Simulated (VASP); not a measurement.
# CuPd2F (I4/mmm) in VASP: single point with PBE

Aim: the single point of CuPd2F with PBE.

Everything below comes from runs of VASP 6.6.1. Logs are shortened: lines on timing, memory, paths and dates and some standing lists are left out, and cuts for length are marked.

## (1) The cell of the first run

Symmetry: I4/mmm, No. 139, tetragonal system. The conventional cell has a = 4.851 Å, b = 4.851 Å, c = 5.295 Å, α = 90.00°, β = 90.00°, γ = 90.00°. Within 3.2 Å of Cu (site symmetry 4/mmm) lie 4 Pd at 2.43 Å and 2 F at 2.65 Å. Within 3.2 Å of Pd (site symmetry mmm) lie 2 Cu at 2.43 Å and 2 F at 2.43 Å and 2 Pd at 2.65 Å. Pd (site symmetry mmm) has 2 F at 2.43 Å and 2 Cu at 2.43 Å and 2 Pd at 2.65 Å within 3.2 Å. Within 3.2 Å of F (site symmetry 4/mmm) lie 4 Pd at 2.43 Å and 2 Cu at 2.65 Å.

## (2) Single point, PBE

File INCAR:

```
SYSTEM = CuPd2F
  ALGO = Normal
  EDIFF = 1E-6
  ENCUT = 600
  GGA = PE
  GGA_COMPAT = .FALSE.
  ISIF = 2
  ISMEAR = 0
  LASPH = .TRUE.
  LCHARG = .FALSE.
  LREAL = .FALSE.
  LWAVE = .FALSE.
  NBANDS = 48
  NELM = 120
  PREC = Accurate
  SIGMA = 0.2
```

File KPOINTS:

```
k-points
0
G
  6 6 4
  0 0 0
```

File POSCAR:

```
CuPd2F
1.0
   -2.4255719432     -2.4255719432      2.6472625733
    2.4255719432     -2.4255719432      2.6472625733
    0.0000000000      4.8511438863      5.2945251466
Cu Pd F
2 4 2
Direct
    0.0000000000      1.0000000000      0.0000000000
    0.5000000000      0.5000000000      0.5000000000
    0.7500000000      0.7500000000      0.2500000000
    0.2500000000      0.2500000000      0.7500000000
    0.5000000000      0.5000000000      0.0000000000
    0.0000000000      0.0000000000      0.5000000000
    0.2500000000      0.2500000000      0.2500000000
    0.7500000000      0.7500000000      0.7500000000
```

Potentials or basis: VASP PAW PBE potentials, release 64 (Cu, Pd, F).

Command:

```console
$ cat potpaw_PBE.64/Cu/POTCAR potpaw_PBE.64/Pd/POTCAR potpaw_PBE.64/F/POTCAR > POTCAR
$ mpirun -np 1 vasp_std > vasp.out
```

OUTCAR:

```text
SYSTEM = CuPd2F
   EDIFF = 1E-6
   ENCUT = 600
   GGA = PE
   ISIF = 2
   ISMEAR = 0
   LASPH = .TRUE.
   LREAL = .FALSE.
   NELM = 120
   PREC = Accurate

 ion  position               nearest neighbor table
   1  0.000  0.000  0.000-   3 2.43   4 2.43   5 2.43   5 2.43
   2  0.500  0.500  0.500-   3 2.43   4 2.43   6 2.43   6 2.43
   3  0.750  0.750  0.250-   1 2.43   2 2.43   7 2.43   7 2.43   5 2.65   6 2.65   6 3.43   5 3.43
                             6 3.43   5 3.43
   4  0.250  0.250  0.750-   1 2.43   2 2.43   8 2.43   8 2.43   5 2.65   6 2.65   5 3.43   6 3.43
                             5 3.43   6 3.43
   5  0.500  0.500  0.000-   7 2.43   8 2.43   1 2.43   1 2.43   3 2.65   4 2.65   4 3.43   3 3.43
                             4 3.43   3 3.43
   6  0.000  0.000  0.500-   7 2.43   8 2.43   2 2.43   2 2.43   3 2.65   4 2.65   3 3.43   4 3.43
                             3 3.43   4 3.43
   7  0.250  0.250  0.250-   5 2.43   6 2.43   3 2.43   3 2.43
   8  0.750  0.750  0.750-   5 2.43   6 2.43   4 2.43   4 2.43

  LATTYP: Found a base centered monoclinic cell.
 ALAT       =     7.1809187110
 B/A-ratio  =     0.6755603401
 C/A-ratio  =     1.0000000000
 COS(beta)  =    -0.0872364539

  Lattice vectors:

 A1 = (   2.4255719432,   2.4255719432,  -2.6472625733)
 A2 = (  -2.4255719432,   2.4255719432,  -2.6472625733)
 A3 = (   0.0000000000,   4.8511438863,   5.2945251466)

Analysis of symmetry for initial positions (statically):
=====================================================================
 Subroutine PRICEL returns following result:

  LATTYP: Found a body centered tetragonal cell.
 ALAT       =     4.8511438864
 C/A-ratio  =     1.0913972602

  Lattice vectors:

 A1 = (  -2.4255719432,   2.4255719432,  -2.6472625733)
 A2 = (   2.4255719432,  -2.4255719432,  -2.6472625733)
 A3 = (  -2.4255719432,  -2.4255719432,   2.6472625733)

   2 primitive cells build up your supercell.

 Routine SETGRP: Setting up the symmetry group for a
 base centered monoclinic supercell.

 Subroutine GETGRP returns: Found  4 space group operations
 (whereof  4 operations were pure point group operations)
 out of a pool of  4 trial point group operations.

The static configuration has the point symmetry C_2h.

Analysis of symmetry for dynamics (positions and initial velocities):
=====================================================================
 Subroutine PRICEL returns following result:

  LATTYP: Found a body centered tetragonal cell.
 ALAT       =     4.8511438864
 C/A-ratio  =     1.0913972602

  Lattice vectors:

 A1 = (  -2.4255719432,   2.4255719432,  -2.6472625733)
 A2 = (   2.4255719432,  -2.4255719432,  -2.6472625733)
 A3 = (  -2.4255719432,  -2.4255719432,   2.6472625733)

   2 primitive cells build up your supercell.

 Routine SETGRP: Setting up the symmetry group for a
 base centered monoclinic supercell.

 Subroutine GETGRP returns: Found  4 space group operations
 (whereof  4 operations were pure point group operations)
 out of a pool of  4 trial point group operations.

The dynamic configuration has the point symmetry C_2h.

 Subroutine INISYM returns: Found  4 space group operations
 (whereof  4 operations are pure point group operations),
 and found     2 'primitive' translations

----------------------------------------------------------------------------------------

                                     Primitive cell

  volume of cell :      62.2996

  direct lattice vectors                    reciprocal lattice vectors
    -2.425571943  2.425571943 -2.647262573    -0.206136949  0.000000000 -0.188874351
     2.425571943 -2.425571943 -2.647262573     0.000000000 -0.206136949 -0.188874351
    -2.425571943 -2.425571943  2.647262573    -0.206136949 -0.206136949 -0.000000000

  length of vectors
     4.332989457  4.332989457  4.332989457     0.279581763  0.279581763  0.291521669

  position of ions in fractional coordinates (direct lattice)
     0.000000000  0.000000000  0.000000000
     0.000000000  0.500000000  0.500000000
     0.500000000  0.000000000  0.500000000
     0.500000000  0.500000000  0.000000000

  ion indices of the primitive-cell ions
   primitive index   ion index
                 1           1
                 2           3
                 3           6
                 4           7

----------------------------------------------------------------------------------------

 KPOINTS: k-points

Automatic generation of k-mesh.
 Grid dimensions read from file:
 generate k-points for:    6    6    4

 Generating k-lattice:

  Cartesian coordinates                     Fractional coordinates (reciprocal lattice)
    -0.034356158 -0.017178079  0.015739529     0.166666667 -0.000000000  0.000000000
     0.034356158 -0.017178079  0.015739529    -0.000000000  0.166666667  0.000000000
     0.000000000  0.025767119  0.023609294     0.000000000  0.000000000  0.250000000

  Length of vectors
     0.041511020  0.041511020  0.034947720

  Shift w.r.t. Gamma in fractional coordinates (k-lattice)
     0.000000000  0.000000000  0.000000000

 Subroutine IBZKPT returns following result:
 ===========================================

 Found     47 irreducible k-points:

 Following reciprocal coordinates:
            Coordinates               Weight
  0.000000  0.000000  0.000000      1.000000
  0.166667  0.000000  0.000000      4.000000
  0.333333 -0.000000  0.000000      4.000000
  0.500000  0.000000  0.000000      2.000000
  0.166667  0.166667  0.000000      2.000000
  0.333333  0.166667  0.000000      4.000000
[... 16 lines left out ...]
 -0.333333  0.166667  0.250000      4.000000
 -0.166667  0.166667  0.250000      4.000000
 [... further k-points ...]
   k-points           NKPTS =     47   k-points in BZ     NKDIM =     47   number of bands    NBANDS=     48
   number of dos      NEDOS =    301   number of ions     NIONS =      8
   total plane-waves  NPLWV =  77760
   dimension x,y,z NGX =    36 NGY =   36 NGZ =   60
   dimension x,y,z NGXF=    72 NGYF=   72 NGZF=  120
   ions per type =               2   4   2
   NGX,Y,Z   is equivalent  to a cutoff of  13.81, 13.81, 13.89 a.u.
   NGXF,Y,Z  is equivalent  to a cutoff of  27.62, 27.62, 27.78 a.u.
 SYSTEM =  CuPd2F
   PREC   = accura    normal or accurate (medium, high low for compatibility)
   ISTART =      0    job   : 0-new  1-cont  2-samecut
   ICHARG =      2    charge: 1-file 2-atom 10-const
   ISPIN  =      1    spin polarized calculation?
   LNONCOLLINEAR =      F non collinear calculations
   LSORBIT =      F    spin-orbit coupling
   LASPH  =      T    aspherical Exc in radial PAW
   ENCUT  =  600.0 eV  44.10 Ry    6.64 a.u.   8.65  8.65 14.34*2*pi/ulx,y,z
   NELM   =    120;   NELMIN=  2; NELMDL= -5     # of ELM steps
   EDIFF  = 0.1E-05   stopping-criterion for ELM
   LREAL  =      F    real-space projection
   EDIFFG = 0.1E-04   stopping-criterion for IOM
   NSW    =      0    number of steps for IOM
   IBRION =     -1    ionic relax: 0-MD 1-quasi-New 2-CG
   NFREE  =      0    steps in history (QN), initial steepest desc. (CG)
   ISIF   =      2    stress and relaxation
   ISYM   =      2    0-nonsym 1-usesym 2-fastsym
   POTIM  = 0.5000    time-step for ionic-motion
   TEBEG  =    0.0;   TEEND  =   0.0 temperature during run
   PSTRESS=    0.0 pullay stress
   NELECT =      76.0000    total number of electrons
   NUPDOWN=      -1.0000    fix difference up-down
   EMIN   =  10.00;   EMAX   =-10.00  energy-range for DOS
   EFERMI =   0.00;   METHOD = LEGACY
   ISMEAR =     0;   SIGMA  =   0.20  broadening in eV -4-tet -1-fermi 0-gaus
   EFERMI_NEDOS =   21; number of points for ismear=-14 and -15
   IALGO  =     38    algorithm
   IMIX   =      4    mixing-type and parameters
     AMIX     =   0.40;   BMIX     =  1.00
     AMIX_MAG =   1.60;   BMIX_MAG =  1.00
  volume/ion in A,a.u.               =      15.57       105.10
  Fermi-wavevector in a.u.,A,eV,Ry     =   1.388378  2.623653 26.226485  1.927592
  Thomas-Fermi vector in A             =   2.512509
   LORBIT       =      0    0 simple, 1 ext, 2 COOP (PROOUT), +10 PAW based schemes
   GGA     = PE    functional components
   LHFCALC =     F    Hartree Fock is set to
   AEXX    =    0.0000 exact exchange contribution
   IVDW    =     0    specifies the selected vdW correction
   LEPSILON=     F    determine dielectric tensor
   LRPA    =     F    only Hartree local field effects (RPA)
 non-spin polarized calculation
 Gauss-broadening in eV      SIGMA  =   0.20
  energy-cutoff  :      600.00
  volume of cell :      124.60
 maximum number of plane-waves:      4189
 NGX is ok and might be reduce to    36
   NGX = 17   NGY = 17   NGZ = 29

 number of electron      75.9999968 magnetization

 Free energy of the ion-electron system (eV)
  ---------------------------------------------------
  ext. energy  EPLUGINS =         0.00000000
  ---------------------------------------------------
  free energy    TOTEN  =       -30.79270185 eV

  energy without entropy =      -30.67291818  energy(sigma->0) =      -30.73281002

 E-fermi :   5.1111     XC(G=0): -11.2449

 val. band max:        5.1105765663   @ k =  -0.1667  -0.1667   0.2500
 cond. band min:       5.1156542806   @ k =   0.3333   0.0000   0.2500
 fundamental gap:      0.0050777143
 Fermi energy:         5.1110553553

 k-point     1 :       0.0000    0.0000    0.0000
  band No.  band energies     occupation
      1     -17.8774      2.00000
      2     -17.8430      2.00000
      3      -0.6427      2.00000
      4      -0.0026      2.00000
      5       0.0379      2.00000
      6       0.1000      2.00000
[... 40 lines left out ...]
     47      12.7756      0.00000
     48      13.7532      0.00000

 k-point     2 :       0.1667    0.0000    0.0000
  band No.  band energies     occupation
      1     -17.8683      2.00000
      2     -17.8385      2.00000
      3      -0.5843      2.00000
      4      -0.1637      2.00000
      5      -0.1364      2.00000
      6       0.0858      2.00000
[... 40 lines left out ...]
     47      13.4351      0.00000
     48      13.6835      0.00000

 k-point     3 :       0.3333   -0.0000    0.0000
  band No.  band energies     occupation
      1     -17.8483      2.00000
      2     -17.8312      2.00000
      3      -0.5019      2.00000
      4      -0.4994      2.00000
      5      -0.4114      2.00000
      6      -0.0254      2.00000
[... 40 lines left out ...]
     47      13.1748      0.00000
     48      13.4188      0.00000

 k-point     4 :       0.5000    0.0000    0.0000
  band No.  band energies     occupation
      1     -17.8329      2.00000
      2     -17.8329      2.00000
      3      -0.6384      2.00000
      4      -0.6384      2.00000
      5      -0.2602      2.00000
      6      -0.2602      2.00000
[... 958 lines left out ...]
     47      13.8729      0.00000
     48      14.1228      0.00000

 k-point    23 :      -0.3333    0.1667    0.2500
  band No.  band energies     occupation
      1     -17.8367      2.00000
      2     -17.8291      2.00000
      3      -0.6329      2.00000
      4      -0.6111      2.00000
      5      -0.3753      2.00000
      6      -0.1613      2.00000
[... 40 lines left out ...]
     47      13.9609      0.00000
     48      14.5077      0.00000

 k-point    24 :      -0.1667    0.1667    0.2500
  band No.  band energies     occupation
      1     -17.8513      2.00000
      2     -17.8307      2.00000
      3      -0.5937      2.00000
      4      -0.4746      2.00000
      5      -0.3788      2.00000
      6       0.0494      2.00000
[... 40 lines left out ...]
     47      13.6437      0.00000
     48      14.7341      0.00000

 [... further k-points ...]

------------------------ aborting loop because EDIFF is reached ----------------------------------------

  FORCE on cell =-STRESS in cart. coord.  units (eV):
  Direction    XX          YY          ZZ          XY          YZ          ZX
  --------------------------------------------------------------------------------------
  -------------------------------------------------------------------------------------
  Total       -0.0535053     -0.0039962     -0.2692688      0.0000000      0.0212971      0.0000000
  in kB       -0.6880053     -0.0513852     -3.4624319      0.0000000      0.2738525      0.0000000
  external PRESSURE =      -1.4006075 kB  Pullay stress =       0.0000000 kB

 VOLUME and BASIS-vectors are now :
 -----------------------------------------------------------------------------
  energy-cutoff  :      600.00
  volume of cell :      124.60
      direct lattice vectors                 reciprocal lattice vectors
    -2.425571943 -2.425571943  2.647262573    -0.206136949 -0.103068475  0.094437175
     2.425571943 -2.425571943  2.647262573     0.206136949 -0.103068475  0.094437175
     0.000000000  4.851143886  5.294525147     0.000000000  0.103068475  0.094437175

 POSITION                                       TOTAL-FORCE (eV/Angst)
 -----------------------------------------------------------------------------------
      0.00000      0.00000      0.00000         0.000000      0.000000     -0.000000
      0.00000     -0.00000      5.29453         0.000000     -0.000000     -0.000000
      0.00000     -2.42557      5.29453        -0.000000     -0.000000      0.000000
      0.00000      2.42557      5.29453         0.000000      0.000000     -0.000000
      0.00000     -2.42557      2.64726        -0.000000     -0.000000      0.000000
      0.00000      2.42557      2.64726         0.000000      0.000000      0.000000
      0.00000     -0.00000      2.64726         0.000000     -0.000000     -0.000000
      0.00000     -0.00000      7.94179        -0.000000      0.000000      0.000000
 -----------------------------------------------------------------------------------
    total drift:                               -0.000000     -0.000000      0.000000

  FREE ENERGIE OF THE ION-ELECTRON SYSTEM (eV)
  ---------------------------------------------------
  free  energy   TOTEN  =       -30.7927018502 eV

  energy  without entropy=      -30.6729181825  energy(sigma->0) =      -30.73281002
```

Run time: 6.6 min. Hardware: 1 thread of Intel Xeon Platinum 8375C at 2.90GHz (Ice Lake), shared host; peak memory 0.45 GiB.

What came out:

* Free energy: -30.7927 eV
* Pressure: -0.1 GPa
* Band gap on the k mesh: zero (bands 38 and 39 overlap by 0.23 eV)

Stress tensor (GPa, compression positive):
```
-0.07  0.00  0.00
 0.00 -0.01  0.03
 0.00  0.03 -0.35
```

With open d or f shells a metallic result of PBE can be an artefact of self-interaction; +U or a hybrid may open a gap.
